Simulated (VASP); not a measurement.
Runs of VASP 6.6.1 on C. The structure is that of space group Fd-3m (No. 227), or close to it. The cells are those of the table. 

```csv
cell,gap on the mesh (eV),pressure (GPa)
"a = 2.500 Å, angles 60.0°, 2 atoms",(c),14.0
"a = 2.550 Å, angles 60.0°, 2 atoms",(b),-12.2
"a = 2.525 Å, angles 60.0°, 2 atoms",4.12,(a)
"a = 2.599 Å, angles 60.0°, 2 atoms",3.94,-31.9
```

Alike in all rows: level PBE; potentials or basis VASP PAW PBE potentials, release 64 (C); no spin polarisation; k mesh 16 × 16 × 16; cutoff (eV) 600.

Fill in the values left out.

(a) 0.0; (b) 4.06; (c) 4.19.

Caveats: the cell stands under tension (at least some runs); the cell stands under pressure (at least some runs).

A k mesh can miss the band edges.

Time and hardware: 4 timed runs behind this (PBE single point; inputs of 2 atoms) needed 9.8 to 20 s of wall time each, on one MPI rank of Intel Xeon 8481C. The hosts were shared with other jobs.
